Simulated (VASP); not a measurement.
# Al14CN16 (a cell with a defect) in VASP: further runs, part 2 of 2

VASP 6.6.1.

### 3 Single point, PBE, collinear spin

File INCAR:

```
PREC = Accurate
ENCUT = 520
EDIFF = 1E-6
ISMEAR = -1
SIGMA = 0.01
LREAL = Auto
LASPH = T
NELM = 200
ALGO = Normal
ISIF = 2
LWAVE = F
LCHARG = F
ISPIN = 2
MAGMOM = -0.01 0.03 0.01 0 0.01 0.38 0 0 0 0.38 0 0 0 0 0 0 0 0 0 0 0 0 0 0 0 0 0 0 0 0 0
LORBIT = 11
NUPDOWN = 1.0
GGA = PE
NELECT = 127.0
NBANDS = 88
GGA_COMPAT = F
```

File KPOINTS:

```
regular mesh
0
Gamma
  1 1 1
```

File POSCAR:

```
Al14CN16
1.0
    6.2595139128      0.0000000578      0.0000000000
   -3.1297570064      5.4208980350      0.0000000000
    0.0000000000      0.0000000000     10.0348065929
C N Al
1 16 14
Direct
    0.3820590877      0.1184474868      0.2681373472
    0.3611467859      0.1395706895      0.3971626186
    0.1338197546      0.3661381491      0.1784936322
    0.3237135400      0.1755402055      0.9388632874
    0.1619912390      0.3380394387      0.7015805375
    0.3545820366      0.6899725264      0.4406235235
    0.2110800534      0.8875947992      0.1987671726
    0.3318603058      0.6816423146      0.9367591993
    0.1662993504      0.8412885684      0.6849532496
    0.8099750841      0.1455241639      0.4404535057
    0.6122765286      0.2894014106      0.1986357126
    0.8177346464      0.1674855932      0.9368571072
    0.6590006694      0.3338559532      0.6850035909
    0.8364276776      0.6642018235      0.4382074379
    0.6711434219      0.8288023962      0.1871803041
    0.8331194295      0.6661966131      0.9473325265
    0.6685711909      0.8316372849      0.6943655677
    0.3256057596      0.1744495321      0.7471288133
    0.1547838612      0.3447261784      0.9974717366
    0.3398339657      0.6594803699      0.2576328163
    0.1691706108      0.8269411916      0.4946475194
    0.3298961843      0.6695650167      0.7444269386
    0.1756411529      0.8495815813      1.0035788130
    0.8401765754      0.1602791793      0.2574714013
    0.6738046175      0.3313666093      0.4946787514
    0.8304845210      0.1701854574      0.7445214215
    0.6497428245      0.3239457014      1.0034996641
    0.8326352761      0.6676730463      0.2531916045
    0.6705414139      0.8299106414      0.5044181884
    0.8331428361      0.6670079357      0.7515604953
    0.6633090999      0.8362833788      0.9985174954
```

Potentials or basis: VASP PAW PBE potentials, release 64 (C, N, Al).

Run with:

```
cat potpaw_PBE.64/C/POTCAR potpaw_PBE.64/N/POTCAR potpaw_PBE.64/Al/POTCAR > POTCAR
mpirun -np 1 vasp_gam > vasp.out
```

OUTCAR:

```text
PREC = Accurate
   ENCUT = 520
   EDIFF = 1E-6
   ISMEAR = -1
   LREAL = Auto
   LASPH = T
   NELM = 200
   ISIF = 2
   ISPIN = 2
   LORBIT = 11
   NUPDOWN = 1.0
   GGA = PE
   NELECT = 127.0

 ion  position               nearest neighbor table
   1  0.382  0.118  0.268-   2 1.31  11 1.47   7 1.47
   2  0.361  0.140  0.397-   1 1.31  21 1.97  25 1.97
   3  0.134  0.366  0.178-  20 1.82  24 1.82  19 1.83
   4  0.324  0.176  0.939-  27 1.88  23 1.88  18 1.92  19 1.92
   5  0.162  0.338  0.702-  18 1.83  22 1.85  26 1.85
   6  0.355  0.690  0.441-  29 1.83  21 1.84  20 1.84
   7  0.211  0.888  0.199-   1 1.47  23 1.97  20 2.05  28 2.13
   8  0.332  0.682  0.937-  23 1.88  31 1.90  19 1.93  22 1.93
   9  0.166  0.841  0.685-  18 1.91  21 1.91  22 1.91  30 1.93
  10  0.810  0.146  0.440-  29 1.83  25 1.84  24 1.84
  11  0.612  0.289  0.199-   1 1.47  27 1.97  24 2.05  28 2.13
  12  0.818  0.167  0.937-  27 1.88  31 1.90  19 1.93  26 1.93
  13  0.659  0.334  0.685-  18 1.91  25 1.91  26 1.91  30 1.93
  14  0.836  0.664  0.438-  28 1.86  21 1.89  25 1.89  29 1.92
  15  0.671  0.829  0.187-  28 1.87  31 1.90  20 1.93  24 1.93
  16  0.833  0.666  0.947-  31 1.91  27 1.94  23 1.94  30 1.96
  17  0.669  0.832  0.694-  30 1.87  26 1.90  22 1.90  29 1.91
[... 6 lines left out ...]
  21  0.169  0.827  0.495-   6 1.84  14 1.89   9 1.91   2 1.97  20 3.00  28 3.03  22 3.04  25 3.10
                            29 3.13  29 3.13  30 3.16  25 3.16  18 3.16
  22  0.330  0.670  0.744-   5 1.85  17 1.90   9 1.91   8 1.93  29 3.04  21 3.04  18 3.09  19 3.09
                            30 3.10  31 3.13  26 3.13  26 3.13  30 3.16  23 3.17  18 3.17
  23  0.176  0.850  0.004-   8 1.88   4 1.88  16 1.94   7 1.97  27 2.97  31 3.10  19 3.10  18 3.12
                            28 3.12  30 3.14  31 3.17  19 3.17  22 3.17  20 3.19  27 3.29
  24  0.840  0.160  0.257-   3 1.82  10 1.84  15 1.93  11 2.05  25 3.00  29 3.06  28 3.06  19 3.12
                            20 3.13  20 3.13  31 3.14  27 3.19  28 3.20
  25  0.674  0.331  0.495-  10 1.84  14 1.89  13 1.91   2 1.97  24 3.00  28 3.03  26 3.04  21 3.10
                            29 3.13  29 3.13  30 3.16  21 3.16  18 3.16
  26  0.830  0.170  0.745-   5 1.85  17 1.90  13 1.91  12 1.93  29 3.04  25 3.04  18 3.09  19 3.09
[... 337 lines left out ...]
      2      -9.4654      1.00000
      3      -9.2624      1.00000
      4      -8.8643      1.00000
      5      -8.7161      1.00000
      6      -8.3269      1.00000
[... 67 lines left out ...]
     74      11.1658      0.00000
     75      11.3705      0.00000
 [bands above 75 left out]

------------------------ aborting loop because EDIFF is reached ----------------------------------------

  FORCE on cell =-STRESS in cart. coord.  units (eV):
  Direction    XX          YY          ZZ          XY          YZ          ZX
  --------------------------------------------------------------------------------------
  -------------------------------------------------------------------------------------
  Total       17.1873232      9.4952283     -4.9736497     -6.6539604     -1.1221335      1.9662993
  in kB       80.8719600     44.6781455    -23.4026435    -31.3090534     -5.2800042      9.2520794
  external PRESSURE =      34.0491540 kB  Pullay stress =       0.0000000 kB

 VOLUME and BASIS-vectors are now :
 -----------------------------------------------------------------------------
  energy-cutoff  :      520.00
  volume of cell :      340.50
      direct lattice vectors                 reciprocal lattice vectors
     6.259513913  0.000000058  0.000000000     0.159756813  0.092235641  0.000000000
    -3.129757006  5.420898035  0.000000000    -0.000000002  0.184471279  0.000000000
     0.000000000  0.000000000 10.034806593     0.000000000  0.000000000  0.099653141

 POSITION                                       TOTAL-FORCE (eV/Angst)
 -----------------------------------------------------------------------------------
      2.02079      0.64209      2.69071         0.950120     -0.573128     -0.863383
      1.82378      0.75660      3.98545         0.388603     -0.233799     -0.513957
     -0.30828      1.98480      1.79115        -1.366590      0.779205      0.499780
      1.47689      0.95159      9.42131         0.246688     -0.132012      0.506101
     -0.04399      1.83248      7.04023        -0.275806      0.159375      1.554471
      0.06006      3.74027      4.42157        -0.069288      0.366890      0.056528
[... 23 lines left out ...]
      3.12750      3.61578      7.54176         0.064640     -0.038108     -0.477316
      1.53463      4.53341     10.01993        -0.386728      0.211107     -0.727050
 -----------------------------------------------------------------------------------
    total drift:                                0.003297     -0.004665     -0.007698

  FREE ENERGIE OF THE ION-ELECTRON SYSTEM (eV)
  ---------------------------------------------------
  free  energy   TOTEN  =      -213.4040538212 eV

  energy  without entropy=     -213.4040513775  energy(sigma->0) =     -213.40405260

 total charge

# of ion       s       p       d       tot
------------------------------------------
    1        0.837   1.611   0.000   2.448
    2        1.225   2.674   0.000   3.899
    3        1.217   2.632   0.000   3.849
    4        1.196   2.685   0.000   3.881
    5        1.199   2.642   0.000   3.841
    6        1.236   2.571   0.000   3.807
[... 23 lines left out ...]
   30        0.341   0.429   0.000   0.769
   31        0.343   0.445   0.000   0.788
--------------------------------------------------
tot         24.974  50.199   0.000  75.172

 magnetization (x)

# of ion       s       p       d       tot
------------------------------------------
    1       -0.001  -0.009   0.000  -0.010
    2        0.001   0.035   0.000   0.036
    3       -0.000   0.005   0.000   0.005
    4       -0.000  -0.000   0.000  -0.000
    5       -0.000   0.006   0.000   0.005
    6        0.011   0.326   0.000   0.337
[... 23 lines left out ...]
   30       -0.000  -0.000   0.000  -0.000
   31       -0.000  -0.000   0.000  -0.000
--------------------------------------------------
tot          0.011   0.680   0.000   0.691
```

OSZICAR:

```text
N       E                     dE             d eps       ncg     rms          rms(c)
DAV:   1     0.913833789045E+03    0.91383E+03   -0.67415E+04   352   0.137E+03
DAV:   2    -0.156991240454E+03   -0.10708E+04   -0.99447E+03   464   0.312E+02
DAV:   3    -0.251035097971E+03   -0.94044E+02   -0.92874E+02   424   0.965E+01
DAV:   4    -0.253035315729E+03   -0.20002E+01   -0.19924E+01   408   0.156E+01
DAV:   5    -0.253079378920E+03   -0.44063E-01   -0.44022E-01   424   0.228E+00    0.348E+01
DAV:   6    -0.213416943577E+03    0.39662E+02   -0.15630E+02   416   0.354E+01    0.123E+01
DAV:   7    -0.213554781228E+03   -0.13784E+00   -0.88150E+00   392   0.884E+00    0.873E+00
DAV:   8    -0.213399155666E+03    0.15563E+00   -0.11485E+00   416   0.412E+00    0.246E+00
DAV:   9    -0.213396651998E+03    0.25037E-02   -0.22057E-01   416   0.207E+00    0.101E+00
DAV:  10    -0.213399332442E+03   -0.26804E-02   -0.67888E-02   416   0.926E-01    0.605E-01
DAV:  11    -0.213402127442E+03   -0.27950E-02   -0.97497E-03   416   0.374E-01    0.305E-01
DAV:  12    -0.213403588215E+03   -0.14608E-02   -0.17971E-03   400   0.183E-01    0.134E-01
DAV:  13    -0.213403980493E+03   -0.39228E-03   -0.10175E-03   472   0.126E-01    0.717E-02
DAV:  14    -0.213404029815E+03   -0.49323E-04   -0.19623E-04   416   0.602E-02    0.344E-02
DAV:  15    -0.213404054775E+03   -0.24960E-04   -0.27426E-04   448   0.427E-02    0.365E-02
DAV:  16    -0.213404050040E+03    0.47354E-05   -0.51009E-05   464   0.250E-02    0.144E-02
DAV:  17    -0.213404053274E+03   -0.32342E-05   -0.22058E-05   392   0.124E-02    0.644E-03
DAV:  18    -0.213404053821E+03   -0.54741E-06   -0.39994E-06   320   0.709E-03
   1 F= -.21340405E+03 E0= -.21340405E+03  d E =-.244368E-05  mag=     1.0000
```

stdout:

```text
POSCAR found type information on POSCAR C N Al
 POSCAR found :  3 types and      31 ions
 scaLAPACK will be used
 LDA part: xc-table for (Slater+PW92), standard interpolation
 POSCAR, INCAR and KPOINTS ok, starting setup
 FFT: planning ... GRIDC
 FFT: planning ... GRID_SOFT
 FFT: planning ... GRID
 WAVECAR not read
 entering main loop
 the old and the new charge density differ
 old charge density:   126.00000 new  127.00000
    0.348E+01
```

Run time: 3.1 min. Hardware: 1 thread of Intel Xeon (Emerald Rapids), shared host; peak memory 0.56 GiB.

Results:

```yaml
Free_energy: -213.4041 eV
Largest_force: 1.651 eV/Å
Net_moment: 1.00 μB per cell
Site_moments: C -0.01; N +0.04, +0.01, -0.00, +0.34, +0.00 (each value once); Al +0.00, -0.00, -0.01 (each value once) μB
Valence_electrons_inside_the_program's_atomic_spheres: C 2.45; N 3.90, 3.85, 3.88, 3.84, 3.81, 3.87, 3.89 (each value once); Al 0.80, 0.78, 0.81, 0.79, 0.73, 0.82, 0.77 (each value once)
```

Forces on the atoms (eV/Å):
```
C    0.950 -0.573 -0.863
N    0.389 -0.234 -0.514
N   -1.367  0.779  0.500
N    0.247 -0.132  0.506
N   -0.276  0.159  1.554
N   -0.069  0.367  0.057
N    0.031  0.517  1.009
N    0.234  0.214  0.557
N    0.004  0.085 -0.054
N   -0.345 -0.114  0.049
N   -0.405 -0.292  1.008
N   -0.067 -0.281  0.553
N   -0.086 -0.045 -0.056
N    0.164 -0.102  0.395
N    0.718 -0.412  0.654
N    0.339 -0.179  0.711
N   -0.022  0.007 -0.014
Al  -0.706  0.407 -0.212
Al  -0.097  0.056 -1.403
Al  -0.115  0.205 -1.051
Al  -0.410  0.110  0.216
Al   0.109 -0.971 -0.100
Al   0.089  0.167 -0.606
Al  -0.215 -0.007 -1.050
Al  -0.316  0.304  0.220
Al   0.901  0.386 -0.100
Al  -0.090 -0.165 -0.606
Al   0.190 -0.106 -0.607
Al   0.542 -0.325  0.453
Al   0.065 -0.038 -0.477
Al  -0.387  0.211 -0.727
```

Caveat: the k points lie up to 1.16 Å⁻¹ apart, too coarse for converged energies, forces and pressures; the cell carries a net charge on a neutralising background, which shifts energy and pressure; the cell is charged against a uniform background, so pressure and absolute levels hang on convention; the total moment is fixed, so each spin has its own Fermi level and the state may be an excited one.

### 4 Single point, LDA, collinear spin

File INCAR:

```
SYSTEM = Al14CN16
PREC     = Accurate       ! precision mode
ENCUT    = 520            ! plane-wave cutoff, eV
EDIFF    = 1E-6           ! SCF threshold, eV
ISMEAR   = -1             ! smearing method
SIGMA    = 0.01           ! smearing width, eV
LREAL    = Auto         
LASPH    = .TRUE.         ! aspherical terms in the spheres
NELM     = 200            ! most SCF steps
ALGO     = Normal         ! electronic algorithm
ISIF     = 2              ! what is computed and relaxed
LWAVE    = .FALSE.        ! write WAVECAR
LCHARG   = .FALSE.        ! write CHGCAR
ISPIN    = 2              ! spin polarisation
MAGMOM   = 0.01 0.1 0.2 0.02 0.29 0.32 0.01 0.04 0 0.42 0.01 0.03 0 0.01 0.02 0 0 0 0 0 0 0 0 0 0 0 0 0 0 0 0 ! initial moments
LORBIT   = 11             ! projections on sites
NUPDOWN  = 2.0            ! fixed moment
NBANDS   = 88             ! bands
GGA_COMPAT= .FALSE.
```

File KPOINTS:

```
Automatic mesh
0
Gamma
  1 1 1
  0.25 0.25 0.25
```

File POSCAR:

```
Al14CN16
1.0
    6.2595139128      0.0000000578      0.0000000000
   -3.1297570064      5.4208980350      0.0000000000
    0.0000000000      0.0000000000     10.0348065929
C N Al
1 16 14
Direct
    0.3855707494      0.1141777237      0.2660966526
    0.3677334716      0.1331877984      0.3981675334
    0.1397163593      0.3568532437      0.1813572990
    0.3239614161      0.1750435199      0.9385882457
    0.1612154193      0.3402226469      0.7020453557
    0.3429120532      0.6809412620      0.4421872369
    0.2128642038      0.8851701494      0.1983605655
    0.3306235857      0.6796674761      0.9397519324
    0.1643657991      0.8418523740      0.6869067922
    0.8014300595      0.1467329205      0.4395724306
    0.6131104536      0.2872177064      0.1975201627
    0.8201949831      0.1688918833      0.9396969966
    0.6588303708      0.3362920090      0.6869135187
    0.8335202783      0.6677468439      0.4391367147
    0.6693006728      0.8267040169      0.1894126809
    0.8326369576      0.6668568798      0.9494542883
    0.6665691071      0.8336486490      0.6956836223
    0.3251491871      0.1749135373      0.7475091820
    0.1572493650      0.3421704913      0.9967606696
    0.3390941823      0.6568950518      0.2584530817
    0.1633260963      0.8237070275      0.4982608300
    0.3286707717      0.6720879630      0.7472108051
    0.1748163388      0.8497818839      1.0026221826
    0.8370017858      0.1575712282      0.2553591292
    0.6732867093      0.3392432363      0.4987313318
    0.8282781140      0.1713162423      0.7468616046
    0.6494407285      0.3248575427      1.0020792447
    0.8322246400      0.6680431455      0.2542516330
    0.6629273576      0.8263399286      0.5070573740
    0.8317910347      0.6692338243      0.7538696020
    0.6627543644      0.8359587860      0.9998716068
```

Potentials or basis: VASP PAW LDA potentials, release 64 (C, N, Al).

Run with:

```
cat potpaw_LDA.64/C/POTCAR potpaw_LDA.64/N/POTCAR potpaw_LDA.64/Al/POTCAR > POTCAR
mpirun -np 1 vasp_std > vasp.out
```

It took 8.7 min on 1 thread of Intel Xeon 8481C, shared host; peak memory 0.51 GiB.

The run converged. Its results:

| Item | Value |
| --- | --- |
| Free energy | -252.7704 eV |
| Pressure | -9.3 GPa |
| Largest force | 0.444 eV/Å |
| Net moment | 2.00 μB per cell |
| Site moments | C +0.01; N +0.10, +0.14, +0.02, +0.27, +0.33, +0.01, +0.03, -0.00, +0.37, +0.00 (each value once); Al -0.00, +0.00, -0.01 (each value once) μB |
| Valence electrons inside the program's atomic spheres | C 2.40; N 3.80, 3.75, 3.81, 3.72, 3.74, 3.79, 3.71, 3.82, 3.76 (each value once); Al 0.83, 0.82, 0.81, 0.76, 0.84, 0.80 (each value once) |

Forces in eV/Å, atoms in the order of the input:
```
C   -0.033 -0.003  0.097
N    0.258 -0.249 -0.262
N   -0.300  0.187  0.064
N    0.107 -0.054 -0.127
N   -0.226  0.081  0.232
N    0.130  0.206 -0.113
N   -0.164 -0.045  0.086
N    0.174 -0.162 -0.096
N   -0.120  0.031  0.070
N   -0.003 -0.146 -0.082
N   -0.031  0.129  0.076
N    0.181 -0.099 -0.108
N   -0.130  0.115  0.121
N    0.077 -0.114  0.051
N   -0.080  0.040  0.061
N    0.186 -0.088 -0.071
N   -0.167  0.054 -0.142
Al   0.262 -0.144  0.040
Al  -0.143  0.092  0.178
Al   0.079 -0.070 -0.249
Al  -0.162  0.280 -0.090
Al   0.123  0.097  0.076
Al  -0.123  0.034  0.114
Al   0.092 -0.046  0.007
Al  -0.109 -0.187 -0.179
Al  -0.001 -0.135  0.036
Al  -0.089  0.084  0.110
Al   0.036 -0.022 -0.038
Al   0.159  0.162  0.076
Al   0.110 -0.076  0.008
Al  -0.094  0.049  0.054
```

Stress tensor (GPa, compression positive):
```
 -8.05  -3.07  -0.01
 -3.07 -11.71   0.34
 -0.01   0.34  -8.03
```

Caveat: the k points lie up to 0.58 Å⁻¹ apart; the total moment is fixed, so each spin has its own Fermi level and the state may be an excited one.
